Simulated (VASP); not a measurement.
# Ti: single point with PBE

Crystal: Ti.

```xyz
3
Lattice="4.6000 0.0000 0.0000 -2.3000 3.9837 0.0000 0.0000 0.0000 2.8200" Properties=species:S:1:pos:R:3 pbc="T T T"
Ti    0.0000    0.0000    0.0000
Ti    0.0000    2.6558    1.4100
Ti    2.3000    1.3279    1.4100
```

This isn't the form of Ti at room conditions, which is hcp.

```
Program                : VASP 6.6.1
Task                   : single point
Functional             : PBE
Potentials or basis    : VASP PAW PBE potentials, release 64 (Ti_sv)
Cutoff                 : 500 eV
k mesh                 : 6 × 6 × 6
Occupations            : gaussian, width 0.1 eV
Spin                   : no spin polarisation
Dipole correction      : no
Further INCAR settings : ALGO = Normal; EDIFF = 1e-06; NBANDS = 25
```

```json
{
 "Pressure": "-0.6 GPa",
 "Band gap on the k mesh": "zero (bands 18 and 19 overlap by 0.20 eV)"
}
```

Stress tensor (GPa, compression positive):
```
-1.11  0.00  0.00
 0.00 -1.11  0.00
 0.00  0.00  0.37
```

Levels at points of the mesh, in eV from the Fermi level:
| k point | band 16 | band 17 | band 18 | band 19 | band 20 | band 21 |
| --- | --- | --- | --- | --- | --- | --- |
| (0.00, 0.00, 0.00) | -0.69 | -0.59 | -0.59 | -0.05 | 0.65 | 1.30 |
| (0.50, 0.00, 0.00) | -0.38 | -0.37 | -0.34 | 0.07 | 0.51 | 1.08 |
| (0.00, 0.00, 0.50) | -1.65 | -1.57 | -1.57 | 1.05 | 1.05 | 1.28 |
| (0.50, 0.00, 0.50) | -1.12 | -0.64 | -0.56 | 0.38 | 0.85 | 0.96 |

Wall time 35 s on 1 thread of Intel(R) Xeon(R) Platinum 8259CL CPU @ 2.50GHz (Skylake/Cascade Lake), with other jobs on the host, peak memory 0.18 GiB.

Caveat: the k points lie up to 0.37 Å⁻¹ apart.
